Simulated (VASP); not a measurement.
Ho2O: relaxation of cell and atoms with PBE

The system is Ho2O.

```
CELL_PARAMETERS angstrom
-2.36138 2.36138 2.54399
2.36138 -2.36138 2.54399
2.36138 2.36138 -2.54399
ATOMIC_POSITIONS crystal
Ho 0.50000 0.00000 0.50000
Ho 0.00000 0.50000 0.50000
O 0.00000 0.00000 0.00000
```

The cell was generated, and may not be a known phase.

| Property | Result |
| --- | --- |
| Program | VASP 6.6.1 |
| Task | relaxation of cell and atoms |
| Functional | PBE |
| Potentials or basis | VASP PAW PBE potentials, release 64 (Ho_3, O), 4f in core |
| Cutoff | 600 eV |
| k mesh | 6 × 6 × 6 |
| Occupations | gaussian, width 0.2 eV |
| Spin | no spin polarisation |
| Dipole correction | no |
| Further INCAR settings | ALGO = Normal; EDIFF = 1e-07; IBRION = 2; EDIFFG = -0.08; NSW = 36; ISIF = 3 |

```json
{
  "Relaxed volume": "24.53 Å³/atom",
  "Relaxed cell": "a = 4.803 Å, b = 4.803 Å, c = 4.803 Å, α = 123.61°, β = 123.61°, γ = 83.85°",
  "Space group after relaxing (to 0.1 Å)": "I4/mmm (No. 139)",
  "Energy gained by relaxing": "1007.4 meV/atom",
  "Ionic steps": "7",
  "Pressure after relaxing": "0.0 GPa",
  "Band gap on the k mesh": "zero (bands 12 and 13 overlap by 0.89 eV)"
}
```

Step by step:
| step | energy change (eV) | largest force (eV/Å) | pressure (GPa) | volume (Å³) |
| --- | --- | --- | --- | --- |
| 1 | 0.0000 | 0.0000 | 14.11 | 56.74 |
| 2 | -2.9338 | 0.0000 | 2.90 | 69.10 |
| 3 | -3.0001 | 0.0000 | 2.46 | 70.80 |
| 4 | -2.9357 | 0.0000 | 1.93 | 74.01 |
| 5 | -3.0072 | 0.0000 | 2.27 | 71.74 |
| 6 | -3.0046 | 0.0000 | -2.25 | 75.67 |
| 7 | -3.0221 | 0.0000 | -0.03 | 73.59 |

Final structure:
```
Ho O
1.0
    -2.26909    2.26909    3.57329
     2.26909   -2.26909    3.57329
     2.26909    2.26909   -3.57329
Ho O
2 1
Cartesian
  0.0000 2.2691 0.0000
  2.2691 0.0000 0.0000
  0.0000 0.0000 0.0000
```

Levels at points of the mesh, in eV from the Fermi level:
```tsv
k point	band 9	band 10	band 11	band 12	band 13	band 14	band 15	band 16
(0.00, 0.00, 0.00)	-3.88	-3.82	-3.82	-0.70	-0.68	-0.25	-0.25	5.23
(0.50, 0.00, 0.00)	-4.58	-4.18	-1.00	-0.84	1.21	1.29	2.08	2.51
(0.50, 0.50, 0.00)	-6.26	-4.98	-1.14	-0.20	0.98	1.01	1.19	3.04
(0.50, 0.50, 0.50)	-3.87	-3.87	-2.32	-0.28	0.53	1.17	2.61	2.61
```

Wall time 5.7 min on 1 thread of Intel(R) Xeon(R) 6975P-C (Granite Rapids) (shared host), peak memory 0.23 GiB.

Caveat: the volume moved by over 15 % at a fixed basis, so the end points are rough; spin-orbit coupling is left out, which moves the levels of the heavy elements; the 4f electrons are frozen in the core, so they carry no moment and show no levels; the run has no spin polarisation. Spin polarisation is off, so any magnetic state and its effect on volume and gap are missing.
